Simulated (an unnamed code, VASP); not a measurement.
# Two plane-wave programs on Sc3Al

Contents of POSCAR:

```
Sc3Al
1.0
    4.4282647947      0.0000000000      0.0000000000
    0.0000000000      4.4282647947      0.0000000000
    0.0000000000      0.0000000000      4.4282647947
Sc Al
3 1
Direct
    0.5000000000      0.0000000000      0.5000000000
    0.0000000000      0.5000000000      0.5000000000
    0.5000000000      0.5000000000      0.0000000000
    0.0000000000      0.0000000000      0.0000000000
```

INCAR.step1

```
SYSTEM = Sc3Al
ALGO = Normal
EDIFF = 1E-4
ENCUT = 520
GGA = PE
ISMEAR = 0
LASPH = .TRUE.
LCHARG = .FALSE.
LREAL = .FALSE.
LWAVE = .TRUE.
NBANDS = 26
NELM = 80
PREC = Accurate
SIGMA = 0.1
```

The input INCAR.step2:

```
SYSTEM = Sc3Al
ALGO = Normal
EDIFF = 1E-6
ENCUT = 520
ISIF = 2
ISMEAR = 0
ISTART = 1
LASPH = .TRUE.
LCHARG = .TRUE.
LELF = .TRUE.
LMIXTAU = .TRUE.
LREAL = .FALSE.
LVHAR = .TRUE.
LWAVE = .FALSE.
METAGGA = R2SCAN
NBANDS = 26
NELM = 80
PREC = Accurate
SIGMA = 0.1
```

The input KPOINTS:

```
k-points
0
G
  10 10 10
  0 0 0
```

Input for the unnamed code:

```yaml
crystal:
  lattice:
    - [4.4282647947, 0.0, 0.0]
    - [0.0, 4.4282647947, 0.0]
    - [0.0, 0.0, 4.4282647947]
  atoms:
    - { symbol: Sc, position: [0.5, 0.0, 0.5] }
    - { symbol: Sc, position: [0.0, 0.5, 0.5] }
    - { symbol: Sc, position: [0.5, 0.5, 0.0] }
    - { symbol: Al, position: [0.0, 0.0, 0.0] }
basis:
  ecutwfc: 500
kpoints:
  mp_grid: { grid: [10, 10, 10] }
  band_path:
    path:
      - [[0.0, 0.0, 0.0], [0.0, 0.5, 0.0], [0.5, 0.5, 0.0], [0.0, 0.0, 0.0], [0.5, 0.5, 0.5], [0.0, 0.5, 0.0]]
      - [[0.5, 0.5, 0.5], [0.5, 0.5, 0.0]]
    npoints: 14
hamiltonian:
  xc: r2scan
scf:
  occupations: { method: gaussian, width: 0.1 }
  n_extra_bands: 10
output:
  forces: true
  stress: true
  eigenvalues: true
  populations: true
  dos: { projected: true, de: 0.02, nscf_kmesh: { grid: [15, 15, 15] } }
  bader: true
```

Alike in both runs: task single point; functional r2SCAN; k mesh 10 × 10 × 10; occupations gaussian, width 0.1 eV; no spin polarisation.

|  | VASP | unnamed code |
| --- | --- | --- |
| version | VASP 6.6.1 | unnamed code |
| potentials or method | VASP PAW PBE potentials, release 64 (Sc_sv, Al), cutoff 520 eV | scalar-relativistic, plane waves, PAW |
| valence electrons in the cell | 36 | 36 |

The unnamed code gave:

- gap on the k mesh at the Fermi level (eV): none
- pressure (GPa): -0.1

Question: Which values does VASP return?

Answer: gap on the k mesh at the Fermi level (eV): none; pressure (GPa): 0.1.

VASP's potentials were made for PBE, not for r2SCAN. A gap of «none» marks a metal or a gap that the smearing closes.

Cost of the runs:

|  | unnamed code | VASP |
| --- | --- | --- |
| wall time | 82 s | not given |
| run on | 1 thread | 1 core |
| processor | Intel Xeon Platinum 8175M (Skylake/Cascade Lake) | virtual AMD Turin |
| launch command | `dft run input.yaml --threads 1 --pin off --max-ram 2560MiB --backend cpu --events-out ev --progress --plain --runs-dir out` | `mpirun -np 1 vasp_std > vasp.out` |

Each run was timed once on a host shared with other jobs, which can slow it. A run may also have computed things that aren't shown. The unnamed code was a development build. These times show the scale of the cost.
